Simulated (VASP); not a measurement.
# HfH in VASP: a series of runs, part 2 of 2

VASP 6.6.1. The steps go on from the part before.

### Step 5. Relaxation of cell and atoms, PBE

The input, INCAR:

```
PREC     = Accurate       # precision mode
ENCUT    = 600            # plane-wave cutoff, eV
EDIFF    = 1E-6           # SCF threshold, eV
ISMEAR   = 0              # smearing method
SIGMA    = 0.1            # smearing width, eV
LREAL    = F              # projectors in reciprocal space
LASPH    = T              # aspherical terms in the spheres
NELM     = 60             # most SCF steps
ALGO     = Normal         # electronic algorithm
ISIF     = 3              # what is computed and relaxed
LWAVE    = F              # write WAVECAR
LCHARG   = F              # write CHGCAR
GGA      = PE             # functional
IBRION   = 2              # ionic algorithm
NSW      = 100            # ionic steps
EDIFFG   = -0.01          # ionic threshold
```

The input, KPOINTS:

```
regular mesh
0
Gamma
  22 22 22
```

The input, POSCAR:

```
HfH
1.0
    0.0000000000      2.2642844528      2.2642844528
    2.2642844528      0.0000000000      2.2642844528
    2.2642844528      2.2642844528      0.0000000000
Hf H
1 1
Direct
    0.0000000000      0.0000000000      0.0000000000
    0.5000000000      0.5000000000      0.5000000000
```

Potentials or basis: VASP PAW PBE potentials, release 64 (Hf_pv, H).

On the command line:

```console
> cat potpaw_PBE.64/Hf_pv/POTCAR potpaw_PBE.64/H/POTCAR > POTCAR
> mpirun -np 1 vasp_std > vasp.out
```

OUTCAR:

```text
PREC = Accurate
   ENCUT = 600
   EDIFF = 1E-6
   ISMEAR = 0
   LREAL = F
   LASPH = T
   NELM = 60
   ISIF = 3
   GGA = PE
   IBRION = 2
   NSW = 100
   EDIFFG = -0.01

 ion  position               nearest neighbor table
   1  0.000  0.000  0.000-   2 2.26   2 2.26   2 2.26   2 2.26   2 2.26   2 2.26
   2  0.500  0.500  0.500-   1 2.26   1 2.26   1 2.26   1 2.26   1 2.26   1 2.26

  LATTYP: Found a face centered cubic cell.
 ALAT       =     4.5285689056

  Lattice vectors:

 A1 = (   0.0000000000,   2.2642844528,   2.2642844528)
 A2 = (   2.2642844528,   0.0000000000,   2.2642844528)
 A3 = (   2.2642844528,   2.2642844528,   0.0000000000)

Analysis of symmetry for initial positions (statically):
=====================================================================
 Subroutine PRICEL returns:
 Original cell was already a primitive cell.

 Routine SETGRP: Setting up the symmetry group for a
 face centered cubic supercell.

 Subroutine GETGRP returns: Found 48 space group operations
 (whereof 48 operations were pure point group operations)
 out of a pool of 48 trial point group operations.

The static configuration has the point symmetry O_h .
[... 171 lines left out ...]
  Total        0.1029268      0.1029268      0.1029268      0.0000000     -0.0000000      0.0000000
  in kB        7.1025804      7.1025804      7.1025804      0.0000000     -0.0000000      0.0000000
  external PRESSURE =       7.1025804 kB  Pullay stress =       0.0000000 kB
[... 59 lines left out ...]
--------------------------------------- Ionic step        3  -------------------------------------------

 number of electron      11.0000000 magnetization

 Free energy of the ion-electron system (eV)
  ---------------------------------------------------
  ext. energy  EPLUGINS =         0.00000000
  ---------------------------------------------------
  free energy    TOTEN  =       -13.78782013 eV

  energy without entropy =      -13.78060212  energy(sigma->0) =      -13.78421112

 E-fermi :   5.2613     XC(G=0): -11.6184

 val. band max:        5.2601100539   @ k =   0.3182   0.2273   0.0909
 cond. band min:       5.2679012938   @ k =  -0.3182   0.4545   0.1364
 fundamental gap:      0.0077912399
 Fermi energy:         5.2613191901

 k-point     1 :       0.0000    0.0000    0.0000
  band No.  band energies     occupation
      1     -24.8783      2.00000
      2     -24.8783      2.00000
      3     -24.8783      2.00000
      4      -4.6063      2.00000
      5       6.4340      0.00000
      6       6.4340      0.00000
      7       6.4340      0.00000
      8       8.9849      0.00000
      9       8.9849      0.00000
[... 265 lines left out ...]
 k-point    24 :      -0.4545    0.0455    0.0000
  band No.  band energies     occupation
      1     -25.6231      2.00000
      2     -24.9852      2.00000
      3     -24.9736      2.00000
      4       0.1007      2.00000
      5       1.4357      2.00000
      6       5.8230      0.00000
      7       5.8968      0.00000
      8      10.9173      0.00000
      9      10.9949      0.00000

 [... further k-points ...]

------------------------ aborting loop because EDIFF is reached ----------------------------------------

  FORCE on cell =-STRESS in cart. coord.  units (eV):
  Direction    XX          YY          ZZ          XY          YZ          ZX
  --------------------------------------------------------------------------------------
  -------------------------------------------------------------------------------------
  Total        0.0066108      0.0066108      0.0066108      0.0000000     -0.0000000     -0.0000000
  in kB        0.4540668      0.4540668      0.4540668      0.0000000     -0.0000000     -0.0000000
  external PRESSURE =       0.4540668 kB  Pullay stress =       0.0000000 kB
[... 17 lines left out ...]
  FREE ENERGIE OF THE ION-ELECTRON SYSTEM (eV)
  ---------------------------------------------------
  free  energy   TOTEN  =       -13.7878201295 eV

  energy  without entropy=      -13.7806021172  energy(sigma->0) =      -13.78421112

 reached required accuracy - stopping structural energy minimisation
```

CONTCAR:

```text
HfH
   1.00000000000000
     0.0000000000000000    2.2677996218142247    2.2677996218142247
     2.2677996218142247    0.0000000000000000    2.2677996218142247
     2.2677996218142247    2.2677996218142247   -0.0000000000000000
  Hf              H
     1     1
Direct
     0.0000000000000000    0.0000000000000000    0.0000000000000000
     0.5000000000000000    0.5000000000000000    0.5000000000000000

  0.00000000E+00  0.00000000E+00  0.00000000E+00
  0.00000000E+00  0.00000000E+00  0.00000000E+00
```

Run time: 2.9 min. Hardware: 1 thread of Oxide Virtual Turin-like, shared host; peak memory 0.22 GiB.

Results:

| Quantity | Value |
| --- | --- |
| Free energy | -13.7878 eV |
| Relaxed volume | 11.66 Å³/atom |
| Relaxed cell | a = 3.207 Å, b = 3.207 Å, c = 3.207 Å, α = 60.00°, β = 60.00°, γ = 60.00° |
| Space group after relaxing (to 0.1 Å) | Fm-3m (No. 225) |
| Energy gained by relaxing | 0.1 meV/atom |
| Ionic steps | 3 |
| Pressure after relaxing | 0.0 GPa |
| Band gap on the k mesh | zero (an odd number of electrons rules out a gap without spin polarisation) |

The path:
```csv
step,energy change (eV),largest force (eV/Å),pressure (GPa),volume (Å³)
1,0.0000,0.0000,0.71,23.22
2,-0.0002,0.0000,-0.37,23.39
3,-0.0002,0.0000,0.05,23.33
```

Final structure:
```
CELL_PARAMETERS angstrom
0.00000 2.26780 2.26780
2.26780 0.00000 2.26780
2.26780 2.26780 0.00000
ATOMIC_POSITIONS crystal
Hf 0.00000 0.00000 0.00000
H 0.50000 0.50000 0.50000
```

Levels at points of the mesh, in eV from the Fermi level:
```csv
k point,band 2,band 3,band 4,band 5,band 6,band 7,band 8,band 9
"(0.00, 0.00, 0.00)",-30.14,-30.14,-9.87,1.17,1.17,1.17,3.72,3.72
"(0.50, 0.00, 0.00)",-30.23,-30.23,-4.94,-4.07,0.58,0.58,5.82,5.82
"(0.50, 0.50, 0.00)",-30.40,-30.40,-7.31,-2.22,1.58,5.77,6.57,6.57
```

Caveat: spin-orbit coupling is left out, which moves the levels of the heavy elements; an odd number of electrons without spin polarisation forces a metal; a magnetic or distorted state may lie lower.

### Step 6. The runs side by side

| task | cell | k mesh | cutoff (eV) | smearing | gap on the mesh (eV) | pressure (GPa) |
| --- | --- | --- | --- | --- | --- | --- |
| single point | a = 3.213 Å, angles 60.0°, 2 atoms, atomic positions A | 22 × 22 × 22 | 520 | gaussian 0.1 eV | none | -0.7 |
| single point | a = 3.213, b = 3.211, c = 5.574 Å, angles 73.1, 73.2, 60.0°, 4 atoms, atomic positions B | 8 × 8 × 8 | 520 | gaussian 0.2 eV | none | -0.7 |
| relaxation of cell and atoms | relaxed from a = 3.202 Å, angles 60.0°, 2 atoms, atomic positions A | 22 × 22 × 22 | 600 | gaussian 0.1 eV | none | 0.0 |

Alike in all rows: level PBE; potentials or basis VASP PAW PBE potentials, release 64 (Hf_pv, H); no spin polarisation.

Caveats: spin-orbit coupling is left out, which moves the levels of the heavy elements; an odd number of electrons without spin polarisation forces a metal (at least some runs); a magnetic or distorted state may lie lower (at least some runs).

Total energies depend on the potentials used, so only differences within one code and one set of settings carry meaning.

The gap in the log of VASP goes by the Fermi energy; the results here count the filled bands.